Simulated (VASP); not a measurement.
# ScRu3 (Pm-3m) in VASP: single point with PBE

Aim: the single point of ScRu3 with PBE.

Program: VASP 6.6.1. These are calculated values, not measurements. Logs are shortened: lines on timing, memory, paths and dates and some standing lists are left out, and cuts for length are marked.

## (1) The cell of the first run

The structure is cubic, space group Pm-3m (No. 221). The conventional cell has a = 3.926 Å, b = 3.926 Å, c = 3.926 Å, α = 90.00°, β = 90.00°, γ = 90.00°. Sc (site symmetry m-3m) has 12 Ru at 2.78 Å within 3.7 Å. Within 3.7 Å of Ru (site symmetry 4/mmm) lie 4 Sc at 2.78 Å and 8 Ru at 2.78 Å.

## (2) Single point, PBE

INCAR

```
ALGO     = Normal         # electronic algorithm
EDIFF    = 1E-6           # SCF threshold, eV
ENCUT    = 500            # plane-wave cutoff, eV
GGA      = PE             # functional
GGA_COMPAT= False        
ISIF     = 2              # what is computed and relaxed
ISMEAR   = 0              # smearing method
LASPH    = True           # aspherical terms in the spheres
LCHARG   = True           # write CHGCAR
LELF     = True           # ELF
LREAL    = False          # projectors in reciprocal space
LVHAR    = True         
LWAVE    = False          # write WAVECAR
NBANDS   = 34             # bands
NELM     = 120            # most SCF steps
PREC     = Accurate       # precision mode
SIGMA    = 0.1            # smearing width, eV
```

KPOINTS

```
k-points
0
Gamma
  12 12 12
```

POSCAR

```
ScRu3
1.0
    3.9262662306      0.0000000000      0.0000000000
    0.0000000000      3.9262662306      0.0000000000
    0.0000000000      0.0000000000      3.9262662306
Sc Ru
1 3
Direct
    0.0000000000      0.0000000000      0.0000000000
    0.0000000000      0.5000000000      0.5000000000
    0.5000000000      0.0000000000      0.5000000000
    0.5000000000      0.5000000000      0.0000000000
```

Potentials or basis: VASP PAW PBE potentials, release 64 (Sc_sv, Ru_pv).

Command:

```
cat potpaw_PBE.64/Sc_sv/POTCAR potpaw_PBE.64/Ru_pv/POTCAR > POTCAR
mpirun -np 1 vasp_std > vasp.out
```

OUTCAR:

```text
EDIFF = 1E-6
   ENCUT = 500
   GGA = PE
   ISIF = 2
   ISMEAR = 0
   LASPH = True
   LREAL = False
   NELM = 120
   PREC = Accurate

 ion  position               nearest neighbor table
   1  0.000  0.000  0.000-   2 2.78   3 2.78   4 2.78   2 2.78   3 2.78   2 2.78   4 2.78   2 2.78
                             3 2.78   4 2.78   3 2.78   4 2.78
   2  0.000  0.500  0.500-   1 2.78   3 2.78   4 2.78   1 2.78   4 2.78   1 2.78   3 2.78   1 2.78
                             3 2.78   4 2.78   4 2.78   3 2.78
   3  0.500  0.000  0.500-   1 2.78   2 2.78   4 2.78   1 2.78   4 2.78   2 2.78   4 2.78   4 2.78
                             1 2.78   2 2.78   1 2.78   2 2.78
   4  0.500  0.500  0.000-   1 2.78   2 2.78   3 2.78   2 2.78   3 2.78   1 2.78   3 2.78   3 2.78
                             1 2.78   2 2.78   2 2.78   1 2.78

  LATTYP: Found a simple cubic cell.
 ALAT       =     3.9262662306

  Lattice vectors:

 A1 = (   3.9262662306,   0.0000000000,   0.0000000000)
 A2 = (   0.0000000000,   3.9262662306,   0.0000000000)
 A3 = (   0.0000000000,   0.0000000000,   3.9262662306)

Analysis of symmetry for initial positions (statically):
=====================================================================
 Subroutine PRICEL returns:
 Original cell was already a primitive cell.

 Routine SETGRP: Setting up the symmetry group for a
 simple cubic supercell.

 Subroutine GETGRP returns: Found 48 space group operations
 (whereof 48 operations were pure point group operations)
 out of a pool of 48 trial point group operations.

The static configuration has the point symmetry O_h .

Analysis of symmetry for dynamics (positions and initial velocities):
=====================================================================
 Subroutine PRICEL returns:
 Original cell was already a primitive cell.

 Routine SETGRP: Setting up the symmetry group for a
 simple cubic supercell.

 Subroutine GETGRP returns: Found 48 space group operations
 (whereof 48 operations were pure point group operations)
 out of a pool of 48 trial point group operations.

The dynamic configuration has the point symmetry O_h .

 Subroutine INISYM returns: Found 48 space group operations
 (whereof 48 operations are pure point group operations),
 and found     1 'primitive' translations

----------------------------------------------------------------------------------------

                                     Primitive cell

  volume of cell :      60.5256

  direct lattice vectors                    reciprocal lattice vectors
     3.926266231  0.000000000  0.000000000     0.254694904  0.000000000  0.000000000
     0.000000000  3.926266231  0.000000000     0.000000000  0.254694904  0.000000000
     0.000000000  0.000000000  3.926266231     0.000000000  0.000000000  0.254694904

  length of vectors
     3.926266231  3.926266231  3.926266231     0.254694904  0.254694904  0.254694904

  position of ions in fractional coordinates (direct lattice)
     0.000000000  0.000000000  0.000000000
     0.000000000  0.500000000  0.500000000
     0.500000000  0.000000000  0.500000000
     0.500000000  0.500000000  0.000000000

  ion indices of the primitive-cell ions
   primitive index   ion index
                 1           1
                 2           2
                 3           3
                 4           4

----------------------------------------------------------------------------------------

 KPOINTS: k-points

Automatic generation of k-mesh.
 Grid dimensions read from file:
 generate k-points for:   12   12   12

 Generating k-lattice:

  Cartesian coordinates                     Fractional coordinates (reciprocal lattice)
     0.021224575  0.000000000  0.000000000     0.083333333  0.000000000  0.000000000
     0.000000000  0.021224575  0.000000000     0.000000000  0.083333333  0.000000000
     0.000000000  0.000000000  0.021224575     0.000000000  0.000000000  0.083333333

  Length of vectors
     0.021224575  0.021224575  0.021224575

  Shift w.r.t. Gamma in fractional coordinates (k-lattice)
     0.000000000  0.000000000  0.000000000

 Subroutine IBZKPT returns following result:
 ===========================================

 Found     84 irreducible k-points:

 Following reciprocal coordinates:
            Coordinates               Weight
  0.000000  0.000000  0.000000      1.000000
  0.083333  0.000000  0.000000      6.000000
  0.166667  0.000000  0.000000      6.000000
  0.250000  0.000000  0.000000      6.000000
  0.333333  0.000000  0.000000      6.000000
  0.416667  0.000000  0.000000      6.000000
[... 16 lines left out ...]
  0.333333  0.333333  0.000000     12.000000
  0.416667  0.333333  0.000000     24.000000
 [... further k-points ...]
   k-points           NKPTS =     84   k-points in BZ     NKDIM =     84   number of bands    NBANDS=     34
   number of dos      NEDOS =    301   number of ions     NIONS =      4
   total plane-waves  NPLWV =  27000
   dimension x,y,z NGX =    30 NGY =   30 NGZ =   30
   dimension x,y,z NGXF=    60 NGYF=   60 NGZF=   60
   ions per type =               1   3
   NGX,Y,Z   is equivalent  to a cutoff of  12.70, 12.70, 12.70 a.u.
   NGXF,Y,Z  is equivalent  to a cutoff of  25.41, 25.41, 25.41 a.u.
 SYSTEM =  unknown system
   PREC   = accura    normal or accurate (medium, high low for compatibility)
   ISTART =      0    job   : 0-new  1-cont  2-samecut
   ICHARG =      2    charge: 1-file 2-atom 10-const
   ISPIN  =      1    spin polarized calculation?
   LNONCOLLINEAR =      F non collinear calculations
   LSORBIT =      F    spin-orbit coupling
   LASPH  =      T    aspherical Exc in radial PAW
   ENCUT  =  500.0 eV  36.75 Ry    6.06 a.u.   7.16  7.16  7.16*2*pi/ulx,y,z
   NELM   =    120;   NELMIN=  2; NELMDL= -5     # of ELM steps
   EDIFF  = 0.1E-05   stopping-criterion for ELM
   LREAL  =      F    real-space projection
   EDIFFG = 0.1E-04   stopping-criterion for IOM
   NSW    =      0    number of steps for IOM
   IBRION =     -1    ionic relax: 0-MD 1-quasi-New 2-CG
   NFREE  =      0    steps in history (QN), initial steepest desc. (CG)
   ISIF   =      2    stress and relaxation
   ISYM   =      2    0-nonsym 1-usesym 2-fastsym
   POTIM  = 0.5000    time-step for ionic-motion
   TEBEG  =    0.0;   TEEND  =   0.0 temperature during run
   PSTRESS=    0.0 pullay stress
   NELECT =      53.0000    total number of electrons
   NUPDOWN=      -1.0000    fix difference up-down
   EMIN   =  10.00;   EMAX   =-10.00  energy-range for DOS
   EFERMI =   0.00;   METHOD = LEGACY
   ISMEAR =     0;   SIGMA  =   0.10  broadening in eV -4-tet -1-fermi 0-gaus
   EFERMI_NEDOS =   21; number of points for ismear=-14 and -15
   IALGO  =     38    algorithm
   IMIX   =      4    mixing-type and parameters
     AMIX     =   0.40;   BMIX     =  1.00
     AMIX_MAG =   1.60;   BMIX_MAG =  1.00
  volume/ion in A,a.u.               =      15.13       102.11
  Fermi-wavevector in a.u.,A,eV,Ry     =   1.566223  2.959733 33.375850  2.453056
  Thomas-Fermi vector in A             =   2.668583
   LORBIT       =      0    0 simple, 1 ext, 2 COOP (PROOUT), +10 PAW based schemes
   GGA     = PE    functional components
   LHFCALC =     F    Hartree Fock is set to
   AEXX    =    0.0000 exact exchange contribution
   IVDW    =     0    specifies the selected vdW correction
   LEPSILON=     F    determine dielectric tensor
   LRPA    =     F    only Hartree local field effects (RPA)
 non-spin polarized calculation
 Gauss-broadening in eV      SIGMA  =   0.10
  energy-cutoff  :      500.00
  volume of cell :       60.53
 maximum number of plane-waves:      1568
 NGX is ok and might be reduce to    30

 number of electron      52.9999967 magnetization

 Free energy of the ion-electron system (eV)
  ---------------------------------------------------
  ext. energy  EPLUGINS =         0.00000000
  ---------------------------------------------------
  free energy    TOTEN  =       -34.02643445 eV

  energy without entropy =      -33.99145662  energy(sigma->0) =      -34.00894553

 E-fermi :   9.6697     XC(G=0): -13.0690

 val. band max:        9.6691660031   @ k =   0.4167   0.3333   0.3333
 cond. band min:       9.6733387599   @ k =   0.2500   0.0833   0.0000
 fundamental gap:      0.0041727568
 Fermi energy:         9.6696771972

 k-point     1 :       0.0000    0.0000    0.0000
  band No.  band energies     occupation
      1     -38.4664      2.00000
      2     -32.8301      2.00000
      3     -32.8301      2.00000
      4     -32.8301      2.00000
      5     -32.4510      2.00000
      6     -32.4510      2.00000
[... 26 lines left out ...]
     33      14.1784      0.00000
     34      14.1784      0.00000

 k-point     2 :       0.0833    0.0000    0.0000
  band No.  band energies     occupation
      1     -38.4667      2.00000
      2     -32.8253      2.00000
      3     -32.8253      2.00000
      4     -32.8218      2.00000
      5     -32.4526      2.00000
      6     -32.4526      2.00000
[... 26 lines left out ...]
     33      14.1207      0.00000
     34      14.2300      0.00000

 k-point     3 :       0.1667    0.0000    0.0000
  band No.  band energies     occupation
      1     -38.4675      2.00000
      2     -32.8116      2.00000
      3     -32.8116      2.00000
      4     -32.7978      2.00000
      5     -32.4575      2.00000
      6     -32.4575      2.00000
[... 26 lines left out ...]
     33      13.9675      0.00000
     34      14.1335      0.00000

 k-point     4 :       0.2500    0.0000    0.0000
  band No.  band energies     occupation
      1     -38.4687      2.00000
      2     -32.7913      2.00000
      3     -32.7913      2.00000
      4     -32.7596      2.00000
      5     -32.4663      2.00000
      6     -32.4663      2.00000
[... 26 lines left out ...]
     33      13.7693      0.00000
     34      13.8847      0.00000

 k-point     5 :       0.3333    0.0000    0.0000
  band No.  band energies     occupation
      1     -38.4698      2.00000
      2     -32.7684      2.00000
      3     -32.7684      2.00000
      4     -32.7105      2.00000
      5     -32.4788      2.00000
      6     -32.4788      2.00000
[... 621 lines left out ...]
 k-point    22 :       0.5000    0.2500    0.0000
  band No.  band energies     occupation
      1     -38.4702      2.00000
      2     -32.8011      2.00000
      3     -32.6939      2.00000
      4     -32.6502      2.00000
      5     -32.5544      2.00000
      6     -32.5021      2.00000
[... 26 lines left out ...]
     33      13.2076      0.00000
     34      13.6098      0.00000

 k-point    23 :       0.3333    0.3333    0.0000
  band No.  band energies     occupation
      1     -38.4698      2.00000
      2     -32.8210      2.00000
      3     -32.6973      2.00000
      4     -32.6442      2.00000
      5     -32.5799      2.00000
      6     -32.4837      2.00000
[... 26 lines left out ...]
     33      13.2204      0.00000
     34      13.5241      0.00000

 k-point    24 :       0.4167    0.3333    0.0000
  band No.  band energies     occupation
      1     -38.4698      2.00000
      2     -32.8217      2.00000
      3     -32.6727      2.00000
      4     -32.6723      2.00000
      5     -32.5479      2.00000
      6     -32.4903      2.00000
[... 26 lines left out ...]
     33      13.2414      0.00000
     34      13.4024      0.00000

 [... further k-points ...]

------------------------ aborting loop because EDIFF is reached ----------------------------------------

  FORCE on cell =-STRESS in cart. coord.  units (eV):
  Direction    XX          YY          ZZ          XY          YZ          ZX
  --------------------------------------------------------------------------------------
  -------------------------------------------------------------------------------------
  Total        0.0766128      0.0766128      0.0766128     -0.0000000     -0.0000000     -0.0000000
  in kB        2.0280233      2.0280233      2.0280233     -0.0000000     -0.0000000     -0.0000000
  external PRESSURE =       2.0280233 kB  Pullay stress =       0.0000000 kB

 VOLUME and BASIS-vectors are now :
 -----------------------------------------------------------------------------
  energy-cutoff  :      500.00
  volume of cell :       60.53
      direct lattice vectors                 reciprocal lattice vectors
     3.926266231  0.000000000  0.000000000     0.254694904  0.000000000  0.000000000
     0.000000000  3.926266231  0.000000000     0.000000000  0.254694904  0.000000000
     0.000000000  0.000000000  3.926266231     0.000000000  0.000000000  0.254694904

 POSITION                                       TOTAL-FORCE (eV/Angst)
 -----------------------------------------------------------------------------------
      0.00000      0.00000      0.00000         0.000000      0.000000      0.000000
      0.00000      1.96313      1.96313         0.000000      0.000000      0.000000
      1.96313      0.00000      1.96313         0.000000      0.000000      0.000000
      1.96313      1.96313      0.00000         0.000000      0.000000      0.000000
 -----------------------------------------------------------------------------------
    total drift:                                0.000000      0.000000     -0.000000

  FREE ENERGIE OF THE ION-ELECTRON SYSTEM (eV)
  ---------------------------------------------------
  free  energy   TOTEN  =       -34.0264344522 eV

  energy  without entropy=      -33.9914566163  energy(sigma->0) =      -34.00894553
```

Run time: 2.9 min. Hardware: 1 thread of Intel Xeon 8259CL, shared host; peak memory 0.27 GiB.

Results:

```
Free energy            : -34.0264 eV
Pressure               : 0.2 GPa
Band gap on the k mesh : zero (an odd number of electrons rules out a gap without spin polarisation)
```
